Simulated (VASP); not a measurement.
# MoSe (P6_3/mmc) in VASP: a series of runs

The runs below take MoSe through single point, with PBE.

Program: VASP 6.6.1. These are calculated values, not measurements. Logs are shortened: lines on timing, memory, paths and dates and some standing lists are left out, and cuts for length are marked.

## 1. The cell of the first run

Symmetry: P6_3/mmc, No. 194, hexagonal system. Conventional cell: a = 4.073 Å, b = 4.073 Å, c = 5.099 Å, α = 90.00°, β = 90.00°, γ = 120.00°. Within 3.4 Å of Mo (site symmetry -3m) lie 2 Mo at 2.55 Å and 6 Se at 2.67 Å. Within 3.5 Å of Se (site symmetry -6m2) lie 6 Mo at 2.67 Å and 6 Se at 3.47 Å.

## 2. Single point, PBE

Input file INCAR:

```
PREC = Accurate
ENCUT = 500
EDIFF = 1E-6
ISMEAR = 0
SIGMA = 0.05
LREAL = F
LASPH = T
NELM = 120
ALGO = Normal
ISIF = 2
LWAVE = F
LCHARG = F
GGA = PE
NBANDS = 28
GGA_COMPAT = F
```

Input file KPOINTS:

```
Automatic mesh
0
Gamma
  10 10 6
```

Input file POSCAR:

```
MoSe
1.0
    4.0730809121      0.0000000000      0.0000000000
   -2.0365404561      3.5273915416      0.0000000000
    0.0000000000      0.0000000000      5.0985318699
Mo Se
2 2
Direct
    0.0000000000      0.0000000000      0.0000000000
    0.0000000000      0.0000000000      0.5000000000
    0.3333333333      0.6666666667      0.2500000000
    0.6666666667      0.3333333333      0.7500000000
```

Potentials or basis: VASP PAW PBE potentials, release 64 (Mo_sv, Se).

On the command line:

```bash
> cat potpaw_PBE.64/Mo_sv/POTCAR potpaw_PBE.64/Se/POTCAR > POTCAR
> mpirun -np 1 vasp_std > vasp.out
```

OUTCAR:

```text
PREC = Accurate
   ENCUT = 500
   EDIFF = 1E-6
   ISMEAR = 0
   LREAL = F
   LASPH = T
   NELM = 120
   ISIF = 2
   GGA = PE

 ion  position               nearest neighbor table
   1  0.000  0.000  0.000-   2 2.55   2 2.55   4 2.67   3 2.67   4 2.67   3 2.67   4 2.67   3 2.67

   2  0.000  0.000  0.500-   1 2.55   1 2.55   4 2.67   3 2.67   4 2.67   3 2.67   4 2.67   3 2.67

   3  0.333  0.667  0.250-   1 2.67   2 2.67   1 2.67   2 2.67   1 2.67   2 2.67
   4  0.667  0.333  0.750-   1 2.67   2 2.67   1 2.67   2 2.67   1 2.67   2 2.67

  LATTYP: Found a hexagonal cell.
 ALAT       =     4.0730809121
 C/A-ratio  =     1.2517629725

  Lattice vectors:

 A1 = (   4.0730809121,   0.0000000000,   0.0000000000)
 A2 = (  -2.0365404561,   3.5273915416,   0.0000000000)
 A3 = (   0.0000000000,   0.0000000000,   5.0985318699)

Analysis of symmetry for initial positions (statically):
=====================================================================
 Subroutine PRICEL returns:
 Original cell was already a primitive cell.

 Routine SETGRP: Setting up the symmetry group for a
 hexagonal supercell.

 Subroutine GETGRP returns: Found 24 space group operations
 (whereof 12 operations were pure point group operations)
 out of a pool of 24 trial point group operations.

The static configuration has the point symmetry D_3d.
 The point group associated with its full space group is D_6h.

Analysis of symmetry for dynamics (positions and initial velocities):
=====================================================================
 Subroutine PRICEL returns:
 Original cell was already a primitive cell.

 Routine SETGRP: Setting up the symmetry group for a
 hexagonal supercell.

 Subroutine GETGRP returns: Found 24 space group operations
 (whereof 12 operations were pure point group operations)
 out of a pool of 24 trial point group operations.

The dynamic configuration has the point symmetry D_3d.
 The point group associated with its full space group is D_6h.

 Subroutine INISYM returns: Found 24 space group operations
 (whereof 12 operations are pure point group operations),
 and found     1 'primitive' translations

----------------------------------------------------------------------------------------

                                     Primitive cell

  volume of cell :      73.2524

  direct lattice vectors                    reciprocal lattice vectors
     4.073080912  0.000000000  0.000000000     0.245514396  0.141747803  0.000000000
    -2.036540456  3.527391542  0.000000000     0.000000000  0.283495605  0.000000000
     0.000000000  0.000000000  5.098531870     0.000000000  0.000000000  0.196134892

  length of vectors
     4.073080912  4.073080912  5.098531870     0.283495605  0.283495605  0.196134892

  position of ions in fractional coordinates (direct lattice)
     0.000000000  0.000000000  0.000000000
     0.000000000  0.000000000  0.500000000
     0.333333333  0.666666667  0.250000000
     0.666666667  0.333333333  0.750000000

  ion indices of the primitive-cell ions
   primitive index   ion index
                 1           1
                 2           2
                 3           3
                 4           4

----------------------------------------------------------------------------------------

 KPOINTS: Automatic mesh

Automatic generation of k-mesh.
 Grid dimensions read from file:
 generate k-points for:   10   10    6

 Generating k-lattice:

  Cartesian coordinates                     Fractional coordinates (reciprocal lattice)
     0.024551440  0.014174780  0.000000000     0.100000000 -0.000000000  0.000000000
     0.000000000  0.028349561  0.000000000     0.000000000  0.100000000  0.000000000
     0.000000000  0.000000000  0.032689149     0.000000000  0.000000000  0.166666667

  Length of vectors
     0.028349561  0.028349561  0.032689149

  Shift w.r.t. Gamma in fractional coordinates (k-lattice)
     0.000000000  0.000000000  0.000000000

 Subroutine IBZKPT returns following result:
 ===========================================

 Found     56 irreducible k-points:

 Following reciprocal coordinates:
            Coordinates               Weight
  0.000000  0.000000  0.000000      1.000000
  0.100000 -0.000000  0.000000      6.000000
  0.200000 -0.000000  0.000000      6.000000
  0.300000  0.000000  0.000000      6.000000
  0.400000 -0.000000  0.000000      6.000000
  0.500000  0.000000  0.000000      3.000000
[... 16 lines left out ...]
  0.300000  0.100000  0.166667     24.000000
  0.400000  0.100000  0.166667     24.000000
 [... further k-points ...]
   k-points           NKPTS =     56   k-points in BZ     NKDIM =     56   number of bands    NBANDS=     28
   number of dos      NEDOS =    301   number of ions     NIONS =      4
   total plane-waves  NPLWV =  36000
   dimension x,y,z NGX =    30 NGY =   30 NGZ =   40
   dimension x,y,z NGXF=    60 NGYF=   60 NGZF=   80
   ions per type =               2   2
   NGX,Y,Z   is equivalent  to a cutoff of  12.24, 12.24, 13.04 a.u.
   NGXF,Y,Z  is equivalent  to a cutoff of  24.49, 24.49, 26.09 a.u.
 SYSTEM =  unknown system
   PREC   = accura    normal or accurate (medium, high low for compatibility)
   ISTART =      0    job   : 0-new  1-cont  2-samecut
   ICHARG =      2    charge: 1-file 2-atom 10-const
   ISPIN  =      1    spin polarized calculation?
   LNONCOLLINEAR =      F non collinear calculations
   LSORBIT =      F    spin-orbit coupling
   LASPH  =      T    aspherical Exc in radial PAW
   ENCUT  =  500.0 eV  36.75 Ry    6.06 a.u.   7.43  7.43  9.30*2*pi/ulx,y,z
   NELM   =    120;   NELMIN=  2; NELMDL= -5     # of ELM steps
   EDIFF  = 0.1E-05   stopping-criterion for ELM
   LREAL  =      F    real-space projection
   EDIFFG = 0.1E-04   stopping-criterion for IOM
   NSW    =      0    number of steps for IOM
   IBRION =     -1    ionic relax: 0-MD 1-quasi-New 2-CG
   NFREE  =      0    steps in history (QN), initial steepest desc. (CG)
   ISIF   =      2    stress and relaxation
   ISYM   =      2    0-nonsym 1-usesym 2-fastsym
   POTIM  = 0.5000    time-step for ionic-motion
   TEBEG  =    0.0;   TEEND  =   0.0 temperature during run
   PSTRESS=    0.0 pullay stress
   NELECT =      40.0000    total number of electrons
   NUPDOWN=      -1.0000    fix difference up-down
   EMIN   =  10.00;   EMAX   =-10.00  energy-range for DOS
   EFERMI =   0.00;   METHOD = LEGACY
   ISMEAR =     0;   SIGMA  =   0.05  broadening in eV -4-tet -1-fermi 0-gaus
   EFERMI_NEDOS =   21; number of points for ismear=-14 and -15
   IALGO  =     38    algorithm
   IMIX   =      4    mixing-type and parameters
     AMIX     =   0.40;   BMIX     =  1.00
     AMIX_MAG =   1.60;   BMIX_MAG =  1.00
  volume/ion in A,a.u.               =      18.31       123.58
  Fermi-wavevector in a.u.,A,eV,Ry     =   1.338097  2.528636 24.361275  1.790503
  Thomas-Fermi vector in A             =   2.466594
   LORBIT       =      0    0 simple, 1 ext, 2 COOP (PROOUT), +10 PAW based schemes
   GGA     = PE    functional components
   LHFCALC =     F    Hartree Fock is set to
   AEXX    =    0.0000 exact exchange contribution
   IVDW    =     0    specifies the selected vdW correction
   LEPSILON=     F    determine dielectric tensor
   LRPA    =     F    only Hartree local field effects (RPA)
 non-spin polarized calculation
 Gauss-broadening in eV      SIGMA  =   0.05
  energy-cutoff  :      500.00
  volume of cell :       73.25
 maximum number of plane-waves:      1891
 NGX is ok and might be reduce to    30

 number of electron      40.0000002 magnetization

 Free energy of the ion-electron system (eV)
  ---------------------------------------------------
  ext. energy  EPLUGINS =         0.00000000
  ---------------------------------------------------
  free energy    TOTEN  =       -28.53401274 eV

  energy without entropy =      -28.52936435  energy(sigma->0) =      -28.53168855

 E-fermi :   8.9778     XC(G=0): -11.5292

 val. band max:        8.9666795096   @ k =   0.4000  -0.0000   0.1667
 cond. band min:       8.9781751493   @ k =   0.4000  -0.0000   0.0000
 fundamental gap:      0.0114956396
 Fermi energy:         8.9777651347

 k-point     1 :       0.0000    0.0000    0.0000
  band No.  band energies     occupation
      1     -52.2853      2.00000
      2     -52.0431      2.00000
      3     -27.2795      2.00000
      4     -26.3673      2.00000
      5     -26.3673      2.00000
      6     -26.1479      2.00000
[... 20 lines left out ...]
     27      13.2751      0.00000
     28      14.1157      0.00000

 k-point     2 :       0.1000   -0.0000    0.0000
  band No.  band energies     occupation
      1     -52.2852      2.00000
      2     -52.0430      2.00000
      3     -27.2786      2.00000
      4     -26.3713      2.00000
      5     -26.3682      2.00000
      6     -26.1503      2.00000
[... 20 lines left out ...]
     27      12.9439      0.00000
     28      13.8050      0.00000

 k-point     3 :       0.2000   -0.0000    0.0000
  band No.  band energies     occupation
      1     -52.2848      2.00000
      2     -52.0427      2.00000
      3     -27.2764      2.00000
      4     -26.3816      2.00000
      5     -26.3705      2.00000
      6     -26.1564      2.00000
[... 20 lines left out ...]
     27      12.9615      0.00000
     28      13.9676      0.00000

 k-point     4 :       0.3000    0.0000    0.0000
  band No.  band energies     occupation
      1     -52.2844      2.00000
      2     -52.0424      2.00000
      3     -27.2737      2.00000
      4     -26.3944      2.00000
      5     -26.3734      2.00000
      6     -26.1639      2.00000
[... 20 lines left out ...]
     27      13.5577      0.00000
     28      15.1663      0.00000

 k-point     5 :       0.4000   -0.0000    0.0000
  band No.  band energies     occupation
      1     -52.2840      2.00000
      2     -52.0421      2.00000
      3     -27.2715      2.00000
      4     -26.4047      2.00000
      5     -26.3757      2.00000
      6     -26.1700      2.00000
[... 20 lines left out ...]
     27      13.6658      0.00000
     28      15.2610      0.00000

 k-point     6 :       0.5000    0.0000    0.0000
  band No.  band energies     occupation
      1     -52.2839      2.00000
      2     -52.0420      2.00000
      3     -27.2706      2.00000
      4     -26.4086      2.00000
      5     -26.3766      2.00000
      6     -26.1723      2.00000
[... 463 lines left out ...]
      5     -26.3556      2.00000
      6     -26.1696      2.00000
[... 20 lines left out ...]
     27      13.7498      0.00000
     28      13.9861      0.00000

 k-point    22 :       0.2000    0.1000    0.1667
  band No.  band energies     occupation
      1     -52.2687      2.00000
      2     -52.0592      2.00000
      3     -27.1692      2.00000
      4     -26.3740      2.00000
      5     -26.3588      2.00000
      6     -26.1763      2.00000
[... 20 lines left out ...]
     27      14.0018      0.00000
     28      14.8787      0.00000

 k-point    23 :       0.3000    0.1000    0.1667
  band No.  band energies     occupation
      1     -52.2683      2.00000
      2     -52.0588      2.00000
      3     -27.1668      2.00000
      4     -26.3845      2.00000
      5     -26.3621      2.00000
      6     -26.1830      2.00000
[... 20 lines left out ...]
     27      14.0752      0.00000
     28      15.2757      0.00000

 k-point    24 :       0.4000    0.1000    0.1667
  band No.  band energies     occupation
      1     -52.2681      2.00000
      2     -52.0586      2.00000
      3     -27.1654      2.00000
      4     -26.3909      2.00000
      5     -26.3641      2.00000
      6     -26.1871      2.00000
[... 20 lines left out ...]
     27      13.9071      0.00000
     28      15.4454      0.00000

 [... further k-points ...]
[... 5 lines left out ...]
  --------------------------------------------------------------------------------------
  -------------------------------------------------------------------------------------
  Total        0.1056028      0.1056028      0.1693477     -0.0000000      0.0000000      0.0000000
  in kB        2.3097456      2.3097456      3.7039755     -0.0000000      0.0000000      0.0000000
  external PRESSURE =       2.7744889 kB  Pullay stress =       0.0000000 kB

 VOLUME and BASIS-vectors are now :
 -----------------------------------------------------------------------------
  energy-cutoff  :      500.00
  volume of cell :       73.25
      direct lattice vectors                 reciprocal lattice vectors
     4.073080912  0.000000000  0.000000000     0.245514396  0.141747803  0.000000000
    -2.036540456  3.527391542  0.000000000     0.000000000  0.283495605  0.000000000
     0.000000000  0.000000000  5.098531870     0.000000000  0.000000000  0.196134892

 POSITION                                       TOTAL-FORCE (eV/Angst)
 -----------------------------------------------------------------------------------
      0.00000      0.00000      0.00000         0.000000     -0.000000     -0.000000
      0.00000      0.00000      2.54927         0.000000     -0.000000     -0.000000
     -0.00000      2.35159      1.27463         0.000000     -0.000000     -0.000000
      2.03654      1.17580      3.82390        -0.000000      0.000000      0.000000
 -----------------------------------------------------------------------------------
    total drift:                                0.000000      0.000000     -0.000000

  FREE ENERGIE OF THE ION-ELECTRON SYSTEM (eV)
  ---------------------------------------------------
  free  energy   TOTEN  =       -28.5340127424 eV

  energy  without entropy=      -28.5293643500  energy(sigma->0) =      -28.53168855
```

Run time: 76 s. Hardware: 1 thread of Oxide Virtual Turin-like, shared host; peak memory 0.2 GiB.

What came out:

```yaml
Free_energy: -28.5340 eV
Pressure: 0.3 GPa
Band_gap_on_the_k_mesh: zero (bands 20 and 21 overlap by 1.64 eV)
```

Stress tensor (GPa, compression positive):
```
0.23 0.00 0.00
0.00 0.23 0.00
0.00 0.00 0.37
```

Levels at points of the mesh, in eV from the Fermi level:
```
           k point  band 16  band 17  band 18  band 19  band 20  band 21  band 22  band 23  band 24  band 25
(0.00, 0.00, 0.00)    -2.86    -2.46    -2.46    -1.07    -1.03    -1.03     2.08     2.08     2.19     2.93
(0.50, 0.00, 0.00)    -4.26    -4.06    -1.78    -1.10     0.15     0.42     0.88     1.58     2.03     3.35
(0.00, 0.00, 0.50)    -4.53    -1.33    -1.33    -1.33    -1.33    -0.65    -0.65     2.68     2.68     2.68
(0.50, 0.00, 0.50)    -3.54    -1.08    -1.08    -0.45    -0.45    -0.33    -0.33     1.41     1.41     2.21
```

## 3. Single point, PBE, collinear spin

Input file INCAR:

```
SYSTEM = MoSe
PREC     = Accurate       ! precision mode
ENCUT    = 500            ! plane-wave cutoff, eV
EDIFF    = 1E-6           ! SCF threshold, eV
ISMEAR   = 0              ! smearing method
SIGMA    = 0.05           ! smearing width, eV
LREAL    = .False.        ! projectors in reciprocal space
LASPH    = .True.         ! aspherical terms in the spheres
NELM     = 200            ! most SCF steps
ALGO     = Normal         ! electronic algorithm
ISIF     = 2              ! what is computed and relaxed
LWAVE    = .False.        ! write WAVECAR
LCHARG   = .True.         ! write CHGCAR
ISPIN    = 2              ! spin polarisation
MAGMOM   = 0.5 0.5 0 0    ! initial moments
LORBIT   = 11             ! projections on sites
LMAXMIX  = 4              ! l up to which the mixer works
GGA      = PE             ! functional
LELF     = .True.         ! ELF
LVHAR    = .True.       
NBANDS   = 32             ! bands
GGA_COMPAT= .False.
```

Input file KPOINTS:

```
Automatic mesh
0
Gamma
  10 10 6
  0 0 0
```

POSCAR is that of step 2.

Potentials or basis: VASP PAW PBE potentials, release 64 (Mo_sv, Se).

On the command line:

```bash
> cat potpaw_PBE.64/Mo_sv/POTCAR potpaw_PBE.64/Se/POTCAR > POTCAR
> mpirun -np 1 vasp_std > vasp.out
```

OUTCAR:

```text
SYSTEM = MoSe
   PREC = Accurate
   ENCUT = 500
   EDIFF = 1E-6
   ISMEAR = 0
   LREAL = .False.
   LASPH = .True.
   NELM = 200
   ISIF = 2
   ISPIN = 2
   LORBIT = 11
   GGA = PE

 ion  position               nearest neighbor table
   1  0.000  0.000  0.000-   2 2.55   2 2.55   4 2.67   3 2.67   4 2.67   3 2.67   4 2.67   3 2.67

   2  0.000  0.000  0.500-   1 2.55   1 2.55   4 2.67   3 2.67   4 2.67   3 2.67   4 2.67   3 2.67

   3  0.333  0.667  0.250-   1 2.67   2 2.67   1 2.67   2 2.67   1 2.67   2 2.67
   4  0.667  0.333  0.750-   1 2.67   2 2.67   1 2.67   2 2.67   1 2.67   2 2.67

  LATTYP: Found a hexagonal cell.
 ALAT       =     4.0730809121
 C/A-ratio  =     1.2517629725
[... 1914 lines left out ...]
    -2.036540456  3.527391542  0.000000000     0.000000000  0.283495605  0.000000000
     0.000000000  0.000000000  5.098531870     0.000000000  0.000000000  0.196134892

 POSITION                                       TOTAL-FORCE (eV/Angst)
 -----------------------------------------------------------------------------------
      0.00000      0.00000      0.00000         0.000000      0.000000      0.000000
      0.00000      0.00000      2.54927         0.000000      0.000000      0.000000
     -0.00000      2.35159      1.27463         0.000000      0.000000      0.000000
      2.03654      1.17580      3.82390        -0.000000     -0.000000     -0.000000
 -----------------------------------------------------------------------------------
    total drift:                               -0.000000      0.000000     -0.000000

  FREE ENERGIE OF THE ION-ELECTRON SYSTEM (eV)
  ---------------------------------------------------
  free  energy   TOTEN  =       -28.5340128776 eV

  energy  without entropy=      -28.5293646598  energy(sigma->0) =      -28.53168877

 total charge

# of ion       s       p       d       tot
------------------------------------------
    1        2.264   6.131   4.104  12.499
    2        2.264   6.131   4.104  12.499
    3        1.430   2.354   0.092   3.876
    4        1.430   2.354   0.092   3.876
--------------------------------------------------
tot          7.388  16.970   8.393  32.751

 magnetization (x)

# of ion       s       p       d       tot
------------------------------------------
    1        0.000   0.000   0.000   0.000
    2        0.000   0.000   0.000   0.000
    3       -0.000  -0.000   0.000  -0.000
    4       -0.000  -0.000   0.000  -0.000
--------------------------------------------------
tot         -0.000  -0.000   0.001   0.000
```

OSZICAR:

```text
N       E                     dE             d eps       ncg     rms          rms(c)
DAV:   1     0.340778740892E+03    0.34078E+03   -0.20963E+04  7368   0.116E+03
DAV:   2    -0.172529142825E+02   -0.35803E+03   -0.34594E+03  8280   0.347E+02
DAV:   3    -0.290591195164E+02   -0.11806E+02   -0.11593E+02  8704   0.595E+01
[... 11 lines left out ...]
DAV:  15    -0.285340041216E+02   -0.72948E-05   -0.13769E-05  7736   0.171E-02    0.781E-03
DAV:  16    -0.285340090562E+02   -0.49346E-05   -0.14544E-05  7784   0.172E-02    0.485E-03
DAV:  17    -0.285340112734E+02   -0.22172E-05   -0.68701E-06  7864   0.118E-02    0.308E-03
DAV:  18    -0.285340128022E+02   -0.15288E-05   -0.17195E-05  7456   0.188E-02    0.882E-04
DAV:  19    -0.285340128776E+02   -0.75448E-07   -0.37285E-07  3952   0.325E-03
   1 F= -.28534013E+02 E0= -.28531689E+02  d E =-.464822E-02  mag=     0.0002
```

stdout:

```text
POSCAR found type information on POSCAR MoSe
 POSCAR found :  2 types and       4 ions
 scaLAPACK will be used
 LDA part: xc-table for (Slater+PW92), standard interpolation
 POSCAR, INCAR and KPOINTS ok, starting setup
 FFT: planning ... GRIDC
 FFT: planning ... GRID_SOFT
 FFT: planning ... GRID
 WAVECAR not read
 entering main loop
```

Run time: 5.3 min. Hardware: 1 thread of Oxide Virtual Turin-like, shared host; peak memory 0.29 GiB.

Results:

```
Free energy                                           : -28.5340 eV
Pressure                                              : 0.3 GPa
Band gap on the k mesh                                : zero (filled and empty bands overlap)
Net moment                                            : 0.00 μB per cell
Valence electrons inside the program's atomic spheres : Mo 12.50; Se 3.88
```

Stress tensor (GPa, compression positive):
```
0.23 0.00 0.00
0.00 0.23 0.00
0.00 0.00 0.36
```
